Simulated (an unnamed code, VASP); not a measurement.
# AlAs in VASP and in the unnamed code

Contents of INCAR:

```
SYSTEM = AlAs
ALGO = Normal
EDIFF = 1E-6
ENCUT = 500
GGA = PE
GGA_COMPAT = .FALSE.
ISIF = 2
ISMEAR = -1
LASPH = .TRUE.
LCHARG = .FALSE.
LREAL = .FALSE.
LWAVE = .FALSE.
NBANDS = 11
NELM = 120
PREC = Accurate
SIGMA = 0.05
```

File KPOINTS:

```
k-points
0
G
  10 10 10
  0 0 0
```

Contents of POSCAR:

```
AlAs
1.0
    0.0000000000      2.7731120344      2.7731120344
    2.7731120344      0.0000000000      2.7731120344
    2.7731120344      2.7731120344      0.0000000000
Al As
1 1
Direct
    0.0000000000      0.0000000000      0.0000000000
    0.7500000000      0.7500000000      0.7500000000
```

Input for the unnamed code:

```yaml
crystal:
  lattice:
    - [0.0, 2.7731120344, 2.7731120344]
    - [2.7731120344, 0.0, 2.7731120344]
    - [2.7731120344, 2.7731120344, 0.0]
  atoms:
    - { symbol: Al, position: [0.0, 0.0, 0.0] }
    - { symbol: As, position: [0.75, 0.75, 0.75] }
kpoints:
  mp_grid: { grid: [10, 10, 10] }
scf:
  occupations: { method: fermi_dirac, width: 0.05 }
hamiltonian:
  xc: pbe
  pseudopotentials: { kind: all_electron, lapw: { basis_error: 0.0005 } }
output:
  forces: true
  stress: true
  eigenvalues: true
```

Change from the starting cell: volume scaled by 0.9405.

Alike in both runs: task single point; functional PBE; k mesh 10 × 10 × 10; occupations fermi-dirac, width 0.05 eV; no spin polarisation.

|  | VASP | unnamed code |
| --- | --- | --- |
| version | VASP 6.6.1 | unnamed code |
| potentials or method | VASP PAW PBE potentials, release 64 (Al, As), cutoff 500 eV | all-electron LAPW, scalar-relativistic |

VASP gave:

```
pressure (GPa) : 8.3
```

Question: Which values does the unnamed code return?

Answer: Pressure (GPa): 8.0.

The unnamed code ran all-electron here, and VASP with PAW potentials.
